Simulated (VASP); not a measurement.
# B (P6/mmm) in VASP: further runs

B is run at these levels: revPBE; tasks: single point, relaxation of cell and atoms.

Program: VASP 6.6.1. These are calculated values, not measurements. Logs are shortened: lines on timing, memory, paths and dates and some standing lists are left out, and cuts for length are marked.

## 1. The cell of the first run

It takes space group P6/mmm (No. 191, hexagonal). The conventional cell has a = 2.875 Å, b = 2.875 Å, c = 2.839 Å, α = 90.00°, β = 90.00°, γ = 120.00°. Within 2.9 Å of B (site symmetry 6/mmm) lie 20 B at 2.18 to 2.88 Å. B (site symmetry -6m2) has 9 B at 1.66 to 2.18 Å within 2.2 Å.

## 2. Single point, revPBE

INCAR reads:

```
PREC = Accurate
ENCUT = 520
EDIFF = 1E-7
ISMEAR = -1
SIGMA = 0.1
LREAL = F
LASPH = T
NELM = 100
ALGO = Normal
ISIF = 2
LWAVE = F
LCHARG = F
GGA = RE
NBANDS = 12
```

KPOINTS reads:

```
Automatic mesh
0
Gamma
  11 11 15
```

POSCAR reads:

```
B
1.0
    2.8751497301      0.0000000000      0.0000000000
   -1.4375748651      2.4899527060      0.0000000000
    0.0000000000      0.0000000000      2.8393400128
B
3
Direct
    0.0000000000      1.0000000000      0.0000000000
    0.3333333333      0.6666666667      0.5000000000
    0.6666666667      0.3333333333      0.5000000000
```

Potentials or basis: VASP PAW PBE potentials, release 64 (B).

Started as:

```
$ cat potpaw_PBE.64/B/POTCAR > POTCAR
$ mpirun -np 1 vasp_std > vasp.out
```

OUTCAR:

```text
PREC = Accurate
   ENCUT = 520
   EDIFF = 1E-7
   ISMEAR = -1
   LREAL = F
   LASPH = T
   NELM = 100
   ISIF = 2
   GGA = RE

 ion  position               nearest neighbor table
   1  0.000  0.000  0.000-
   2  0.333  0.667  0.500-   3 1.66   3 1.66   3 1.66
   3  0.667  0.333  0.500-   2 1.66   2 1.66   2 1.66

  LATTYP: Found a hexagonal cell.
 ALAT       =     2.8751497301
 C/A-ratio  =     0.9875450948

  Lattice vectors:

 A1 = (   2.8751497301,   0.0000000000,   0.0000000000)
 A2 = (  -1.4375748651,   2.4899527060,   0.0000000000)
 A3 = (   0.0000000000,   0.0000000000,   2.8393400128)

Analysis of symmetry for initial positions (statically):
=====================================================================
 Subroutine PRICEL returns:
 Original cell was already a primitive cell.

 Routine SETGRP: Setting up the symmetry group for a
 hexagonal supercell.

 Subroutine GETGRP returns: Found 24 space group operations
 (whereof 24 operations were pure point group operations)
 out of a pool of 24 trial point group operations.

The static configuration has the point symmetry D_6h.

Analysis of symmetry for dynamics (positions and initial velocities):
=====================================================================
 Subroutine PRICEL returns:
 Original cell was already a primitive cell.

 Routine SETGRP: Setting up the symmetry group for a
 hexagonal supercell.

 Subroutine GETGRP returns: Found 24 space group operations
 (whereof 24 operations were pure point group operations)
 out of a pool of 24 trial point group operations.

The dynamic configuration has the point symmetry D_6h.

 Subroutine INISYM returns: Found 24 space group operations
 (whereof 24 operations are pure point group operations),
 and found     1 'primitive' translations

----------------------------------------------------------------------------------------

                                     Primitive cell

  volume of cell :      20.3268

  direct lattice vectors                    reciprocal lattice vectors
     2.875149730  0.000000000  0.000000000     0.347807973  0.200807027  0.000000000
    -1.437574865  2.489952706  0.000000000     0.000000000  0.401614054  0.000000000
     0.000000000  0.000000000  2.839340013     0.000000000  0.000000000  0.352194522

  length of vectors
     2.875149730  2.875149730  2.839340013     0.401614054  0.401614054  0.352194522

  position of ions in fractional coordinates (direct lattice)
     0.000000000  0.000000000  0.000000000
     0.333333333  0.666666667  0.500000000
     0.666666667  0.333333333  0.500000000

  ion indices of the primitive-cell ions
   primitive index   ion index
                 1           1
                 2           2
                 3           3

----------------------------------------------------------------------------------------

 KPOINTS: Automatic mesh

Automatic generation of k-mesh.
 Grid dimensions read from file:
 generate k-points for:   11   11   15

 Generating k-lattice:

  Cartesian coordinates                     Fractional coordinates (reciprocal lattice)
     0.031618907  0.018255184  0.000000000     0.090909091  0.000000000  0.000000000
     0.000000000  0.036510369  0.000000000     0.000000000  0.090909091  0.000000000
     0.000000000  0.000000000  0.023479635     0.000000000  0.000000000  0.066666667

  Length of vectors
     0.036510369  0.036510369  0.023479635

  Shift w.r.t. Gamma in fractional coordinates (k-lattice)
     0.000000000  0.000000000  0.000000000

 Subroutine IBZKPT returns following result:
 ===========================================

 Found    128 irreducible k-points:

 Following reciprocal coordinates:
            Coordinates               Weight
  0.000000  0.000000  0.000000      1.000000
  0.090909  0.000000  0.000000      6.000000
  0.181818  0.000000  0.000000      6.000000
  0.272727  0.000000  0.000000      6.000000
  0.363636  0.000000  0.000000      6.000000
  0.454545  0.000000  0.000000      6.000000
[... 16 lines left out ...]
  0.090909  0.090909  0.066667     12.000000
  0.181818  0.090909  0.066667     24.000000
 [... further k-points ...]
   k-points           NKPTS =    128   k-points in BZ     NKDIM =    128   number of bands    NBANDS=     12
   number of dos      NEDOS =    301   number of ions     NIONS =      3
   total plane-waves  NPLWV =  13824
   dimension x,y,z NGX =    24 NGY =   24 NGZ =   24
   dimension x,y,z NGXF=    48 NGYF=   48 NGZF=   48
   ions per type =               3
   NGX,Y,Z   is equivalent  to a cutoff of  13.88, 13.88, 14.05 a.u.
   NGXF,Y,Z  is equivalent  to a cutoff of  27.75, 27.75, 28.10 a.u.
 SYSTEM =  unknown system
   PREC   = accura    normal or accurate (medium, high low for compatibility)
   ISTART =      0    job   : 0-new  1-cont  2-samecut
   ICHARG =      2    charge: 1-file 2-atom 10-const
   ISPIN  =      1    spin polarized calculation?
   LNONCOLLINEAR =      F non collinear calculations
   LSORBIT =      F    spin-orbit coupling
   LASPH  =      T    aspherical Exc in radial PAW
   ENCUT  =  520.0 eV  38.22 Ry    6.18 a.u.   5.35  5.35  5.28*2*pi/ulx,y,z
   NELM   =    100;   NELMIN=  2; NELMDL= -5     # of ELM steps
   EDIFF  = 0.1E-06   stopping-criterion for ELM
   LREAL  =      F    real-space projection
   EDIFFG = 0.1E-05   stopping-criterion for IOM
   NSW    =      0    number of steps for IOM
   IBRION =     -1    ionic relax: 0-MD 1-quasi-New 2-CG
   NFREE  =      0    steps in history (QN), initial steepest desc. (CG)
   ISIF   =      2    stress and relaxation
   ISYM   =      2    0-nonsym 1-usesym 2-fastsym
   POTIM  = 0.5000    time-step for ionic-motion
   TEBEG  =    0.0;   TEEND  =   0.0 temperature during run
   PSTRESS=    0.0 pullay stress
   NELECT =       9.0000    total number of electrons
   NUPDOWN=      -1.0000    fix difference up-down
   EMIN   =  10.00;   EMAX   =-10.00  energy-range for DOS
   EFERMI =   0.00;   METHOD = LEGACY
   ISMEAR =    -1;   SIGMA  =   0.10  broadening in eV -4-tet -1-fermi 0-gaus
   EFERMI_NEDOS =   21; number of points for ismear=-14 and -15
   IALGO  =     38    algorithm
   IMIX   =      4    mixing-type and parameters
     AMIX     =   0.40;   BMIX     =  1.00
     AMIX_MAG =   1.60;   BMIX_MAG =  1.00
  volume/ion in A,a.u.               =       6.78        45.72
  Fermi-wavevector in a.u.,A,eV,Ry     =   1.247765  2.357933 21.183137  1.556917
  Thomas-Fermi vector in A             =   2.381882
   LORBIT       =      0    0 simple, 1 ext, 2 COOP (PROOUT), +10 PAW based schemes
   GGA     = RE    functional components
   LHFCALC =     F    Hartree Fock is set to
   AEXX    =    0.0000 exact exchange contribution
   IVDW    =     0    specifies the selected vdW correction
   LEPSILON=     F    determine dielectric tensor
   LRPA    =     F    only Hartree local field effects (RPA)
 non-spin polarized calculation
  energy-cutoff  :      520.00
  volume of cell :       20.33
 maximum number of plane-waves:       575
 NGX is ok and might be reduce to    24
   NGX = 11   NGY = 11   NGZ = 11

 number of electron       9.0000000 magnetization

 Free energy of the ion-electron system (eV)
  ---------------------------------------------------
  ext. energy  EPLUGINS =         0.00000000
  ---------------------------------------------------
  free energy    TOTEN  =       -16.36818044 eV

  energy without entropy =      -16.35565546  energy(sigma->0) =      -16.36191795

 E-fermi :   8.1168     XC(G=0): -12.2786

 val. band max:        8.0990393656   @ k =   0.1818   0.0909   0.4667
 cond. band min:       8.1286417489   @ k =   0.2727   0.2727   0.0667
 fundamental gap:      0.0296023833
 Fermi energy:         8.1167912306

 k-point     1 :       0.0000    0.0000    0.0000
  band No.  band energies     occupation
      1      -8.7781      2.00000
      2       3.8728      2.00000
      3       7.0451      1.99996
      4       7.0451      1.99996
      5       8.9831      0.00035
      6       8.9831      0.00035
      7      10.1333      0.00000
      8      17.4715      0.00000
      9      17.5400      0.00000
     10      18.9576      0.00000
     11      20.3271      0.00000
     12      21.7792      0.00000

 k-point     2 :       0.0909    0.0000    0.0000
  band No.  band energies     occupation
      1      -8.6191      2.00000
      2       4.0594      2.00000
      3       5.6924      2.00000
      4       6.0879      2.00000
      5       9.5159      0.00000
      6      10.1511      0.00000
      7      10.2596      0.00000
      8      17.7019      0.00000
      9      18.1876      0.00000
     10      18.5134      0.00000
     11      19.8032      0.00000
     12      21.6486      0.00000

 k-point     3 :       0.1818    0.0000    0.0000
  band No.  band energies     occupation
      1      -8.1428      2.00000
      2       3.4094      2.00000
      3       4.6177      2.00000
      4       4.8085      2.00000
      5       9.7549      0.00000
      6      10.6423      0.00000
      7      11.9799      0.00000
      8      17.1347      0.00000
      9      17.7289      0.00000
     10      18.7150      0.00000
     11      19.5213      0.00000
     12      21.4972      0.00000
[... 286 lines left out ...]
 k-point    23 :       0.0909    0.0909    0.0667
  band No.  band energies     occupation
      1      -8.2352      2.00000
      2       3.8872      2.00000
      3       4.5170      2.00000
      4       4.6678      2.00000
      5      10.2262      0.00000
      6      11.1273      0.00000
      7      11.1386      0.00000
      8      17.3260      0.00000
      9      17.3831      0.00000
     10      19.2472      0.00000
     11      19.3291      0.00000
     12      21.6081      0.00000

 k-point    24 :       0.1818    0.0909    0.0667
  band No.  band energies     occupation
      1      -7.6014      2.00000
      2       2.3332      2.00000
      3       3.4923      2.00000
      4       4.6414      2.00000
      5      10.4248      0.00000
      6      11.6190      0.00000
      7      12.6248      0.00000
      8      15.5008      0.00000
      9      16.8373      0.00000
     10      18.4557      0.00000
     11      19.7011      0.00000
     12      22.4849      0.00000

 [... further k-points ...]
[... 5 lines left out ...]
  --------------------------------------------------------------------------------------
  -------------------------------------------------------------------------------------
  Total       -0.0110632     -0.0110632     -0.0264109      0.0000000     -0.0000000      0.0000000
  in kB       -0.8720098     -0.8720098     -2.0817340      0.0000000     -0.0000000      0.0000000
  external PRESSURE =      -1.2752512 kB  Pullay stress =       0.0000000 kB

 VOLUME and BASIS-vectors are now :
 -----------------------------------------------------------------------------
  energy-cutoff  :      520.00
  volume of cell :       20.33
      direct lattice vectors                 reciprocal lattice vectors
     2.875149730  0.000000000  0.000000000     0.347807973  0.200807027  0.000000000
    -1.437574865  2.489952706  0.000000000     0.000000000  0.401614054  0.000000000
     0.000000000  0.000000000  2.839340013     0.000000000  0.000000000  0.352194522

 POSITION                                       TOTAL-FORCE (eV/Angst)
 -----------------------------------------------------------------------------------
      0.00000      0.00000      0.00000         0.000000      0.000000      0.000000
     -0.00000      1.65997      1.41967         0.000000      0.000000      0.000000
      1.43757      0.82998      1.41967        -0.000000     -0.000000     -0.000000
 -----------------------------------------------------------------------------------
    total drift:                                0.000000     -0.000000      0.000000

  FREE ENERGIE OF THE ION-ELECTRON SYSTEM (eV)
  ---------------------------------------------------
  free  energy   TOTEN  =       -16.3681804369 eV

  energy  without entropy=      -16.3556554597  energy(sigma->0) =      -16.36191795
```

Wall time 12 s (1 thread of Intel Xeon Platinum 8488C (Sapphire Rapids), shared host); peak memory 0.14 GiB.

Results:

```yaml
Free_energy: -16.3682 eV
Pressure: -0.1 GPa
```

Caveat: the PAW data sets were made with another functional, which shifts forces and pressure a little.

## 3. Single point, revPBE

INCAR reads:

```
PREC = Accurate
ENCUT = 520
EDIFF = 1E-7
ISMEAR = -1
SIGMA = 0.1
LREAL = F
LASPH = T
NELM = 80
ALGO = Normal
ISIF = 2
LWAVE = F
LCHARG = T
GGA = RE
LELF = T
LVHAR = T
NBANDS = 12
```

KPOINTS reads:

```
regular mesh
0
Gamma
  14 14 12
```

POSCAR is that of step 2.

Potentials or basis: VASP PAW PBE potentials, release 64 (B).

Started as:

```
$ cat potpaw_PBE.64/B/POTCAR > POTCAR
$ mpirun -np 1 vasp_std > vasp.out
```

It took 16 s on 1 thread of Intel Xeon Platinum 8488C (Sapphire Rapids), shared host; peak memory 0.15 GiB.

The run converged. Its results:

```
Free energy : -16.3668 eV
Pressure    : -0.1 GPa
```

Stress tensor (GPa, compression positive):
```
 0.26  0.00  0.00
 0.00  0.26  0.00
 0.00  0.00 -0.84
```

Levels at points of the mesh, in eV from the Fermi level:
| k point | band 2 | band 3 | band 4 | band 5 | band 6 | band 7 |
| --- | --- | --- | --- | --- | --- | --- |
| (0.00, 0.00, 0.00) | -4.17 | -1.00 | -1.00 | 0.95 | 0.95 | 2.09 |
| (0.50, 0.00, 0.00) | -11.90 | -5.36 | 1.14 | 1.41 | 1.59 | 4.93 |
| (0.00, 0.00, 0.50) | -12.15 | -0.13 | -0.13 | 3.89 | 3.89 | 6.64 |
| (0.50, 0.00, 0.50) | -8.51 | -7.51 | -6.28 | -3.20 | 1.60 | 3.89 |

Caveat: the PAW data sets were made with another functional, which shifts forces and pressure a little.

## 4. Relaxation of cell and atoms, revPBE

This run uses another cell than the first one, of 6.55 Å³/atom, 0.967 times its volume.

INCAR reads:

```
PREC     = Accurate       # precision mode
ENCUT    = 600            # plane-wave cutoff, eV
EDIFF    = 1E-6           # SCF threshold, eV
ISMEAR   = -1             # smearing method
SIGMA    = 0.1            # smearing width, eV
LREAL    = False          # projectors in reciprocal space
LASPH    = True           # aspherical terms in the spheres
NELM     = 80             # most SCF steps
ALGO     = Normal         # electronic algorithm
ISIF     = 3              # what is computed and relaxed
LWAVE    = False          # write WAVECAR
LCHARG   = False          # write CHGCAR
GGA      = RE             # functional
IBRION   = 2              # ionic algorithm
NSW      = 80             # ionic steps
EDIFFG   = -0.01          # ionic threshold
```

KPOINTS reads:

```
regular mesh
0
Gamma
  11 11 15
```

POSCAR reads:

```
B
1.0
    3.3333482670      0.0000000000      0.0000000000
   -1.6666741335      2.8867642789      0.0000000000
    0.0000000000      0.0000000000      2.0433424877
B
3
Direct
    0.0000000000      0.0000000000      0.0000000000
    0.3333333333      0.6666666667      0.5000000000
    0.6666666667      0.3333333333      0.5000000000
```

Started as:

```
$ cat potpaw_PBE.64/B/POTCAR > POTCAR
$ mpirun -np 1 vasp_std > vasp.out
```

It took 2.4 min on 1 thread of Intel Xeon Platinum 8488C (Sapphire Rapids), shared host; peak memory 0.14 GiB.

Results (log left out):

```
Free energy                            : -16.3669 eV
Relaxed volume                         : 6.76 Å³/atom
Relaxed cell                           : a = 2.874 Å, b = 2.874 Å, c = 2.836 Å, α = 90.00°, β = 90.00°, γ = 120.00°
Space group after relaxing (to 0.05 Å) : P6/mmm (No. 191)
Energy gained by relaxing              : 587.3 meV/atom
Ionic steps                            : 31
Pressure after relaxing                : 0.2 GPa
```

Step by step:
| step | energy change (eV) | largest force (eV/Å) | pressure (GPa) | volume (Å³) |
| --- | --- | --- | --- | --- |
| 1 | 0.0000 | 0.0000 | -10.29 | 19.66 |
| 2 | -0.0342 | 0.0000 | 2.61 | 18.49 |
| 3 | -0.0354 | 0.0000 | 0.42 | 18.66 |
| 4 | -0.0374 | 0.0000 | 0.43 | 18.67 |
| 5 | -0.0420 | 0.0000 | 0.94 | 18.70 |
| 6 | -0.0668 | 0.0000 | 2.97 | 18.74 |
| 7 | -0.2610 | 0.0000 | 6.81 | 18.75 |
| 8 | -0.9827 | 0.0000 | 14.89 | 18.53 |
| 9 | -0.1939 | 0.0000 | 71.85 | 17.25 |
| 10 | -1.5534 | 0.0000 | 25.69 | 18.20 |
| 11 | -1.5250 | 0.0000 | 34.79 | 17.98 |
| 12 | -1.5659 | 0.0000 | 31.05 | 18.07 |
| 13 | -1.5660 | 0.0000 | 31.07 | 18.07 |
| 14 | -1.5662 | 0.0000 | 31.12 | 18.07 |
| 15 | -1.5664 | 0.0000 | 31.22 | 18.08 |
| 16 | -1.5668 | 0.0000 | 31.19 | 18.08 |
| 17 | -1.5678 | 0.0000 | 31.10 | 18.09 |
| 18 | -1.5698 | 0.0000 | 30.92 | 18.10 |
| 19 | -1.5738 | 0.0000 | 30.52 | 18.12 |
| 20 | -1.5817 | 0.0000 | 29.77 | 18.16 |
| 21 | -1.5969 | 0.0000 | 28.28 | 18.25 |
| 22 | -1.6252 | 0.0000 | 25.38 | 18.42 |
| 23 | -1.6733 | 0.0000 | 19.86 | 18.76 |
| 24 | -1.7372 | 0.0000 | 9.91 | 19.46 |
| 25 | -1.7499 | 0.0000 | -6.21 | 20.92 |
| 26 | -1.7620 | 0.0000 | -0.30 | 20.33 |
| 27 | -1.7620 | 0.0000 | 0.20 | 20.28 |
| 28 | -1.7620 | 0.0000 | 0.20 | 20.28 |
| 29 | -1.7620 | 0.0000 | 0.22 | 20.29 |
| 30 | -1.7620 | 0.0000 | 0.22 | 20.29 |
| 31 | -1.7620 | 0.0000 | 0.16 | 20.29 |

Final structure:
```
B
1.0
     2.87422    0.00000    0.00000
    -1.43711    2.48915    0.00000
     0.00000    0.00000    2.83619
B
3
Cartesian
  0.0000 0.0000 0.0000
  0.0000 1.6594 1.4181
  1.4371 0.8297 1.4181
```

Levels at points of the mesh, in eV from the Fermi level:
```csv
k point,band 1,band 2,band 3,band 4,band 5,band 6,band 7,band 8
"(0.00, 0.00, 0.00)",-16.92,-4.24,-1.08,-1.08,0.85,0.85,2.04,9.42
```

Caveat: the PAW data sets were made with another functional, which shifts forces and pressure a little.

## 5. Overview

| task | cell | k mesh | cutoff (eV) | gap on the mesh (eV) | pressure (GPa) |
| --- | --- | --- | --- | --- | --- |
| single point | a = 2.875, b = 2.875, c = 2.839 Å, angles 90.0, 90.0, 120.0°, 3 atoms | 11 × 11 × 15 | 520 | none | -0.1 |
| single point | a = 2.875, b = 2.875, c = 2.839 Å, angles 90.0, 90.0, 120.0°, 3 atoms | 14 × 14 × 12 | 520 | none | -0.1 |
| relaxation of cell and atoms | relaxed from a = 3.333, b = 3.333, c = 2.043 Å, angles 90.0, 90.0, 120.0°, 3 atoms | 11 × 11 × 15 | 600 | none | 0.2 |

Alike in all rows: level revPBE; potentials or basis VASP PAW PBE potentials, release 64 (B); no spin polarisation; smearing fermi-dirac 0.1 eV.

Caveats: the PAW data sets were made with another functional, which shifts forces and pressure a little.

Absolute energies hang on the potentials; compare differences alone.
